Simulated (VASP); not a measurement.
A run of VASP 6.6.1 is set up as follows.

INCAR

```
SYSTEM = Ir
ALGO = Fast
EDIFF = 1E-6
ENCUT = 520
GGA = CA
ISIF = 2
ISMEAR = 0
ISPIN = 2
LASPH = .True.
LCHARG = .False.
LMAXMIX = 4
LORBIT = 11
LREAL = .False.
LWAVE = .False.
MAGMOM = 0.2 0.2
NBANDS = 20
NELM = 150
NUPDOWN = 0.4
PREC = Accurate
SIGMA = 0.15
```

Contents of KPOINTS:

```
k-points
0
Gamma
  21 21 12
  0 0 0
```

POSCAR

```
Ir
1.0
    2.5320989223      0.0000000000      0.0000000000
   -1.2660494611      2.1928619916      0.0000000000
    0.0000000000      0.0000000000      4.1055058928
Ir
2
Direct
    0.6666666667      0.3333333333      0.7500000000
    0.3333333333      0.6666666667      0.2500000000
```

Potentials or basis: VASP PAW LDA potentials, release 64 (Ir).

Run with:

```bash
$ cat potpaw_LDA.64/Ir/POTCAR > POTCAR
$ mpirun -np 1 vasp_std > vasp.out
```

(1) Estimate the pressure.

Results:

(1) 137.1 GPa.

Caveat: the cell stands under pressure; the total moment is fixed, so each spin has its own Fermi level and the state may be an excited one.

Run time: the LDA single point behind this (2 atoms in its input) took 5.8 min of wall time on one MPI rank of AMD EPYC 7R13. The host was shared, so the time is rough.
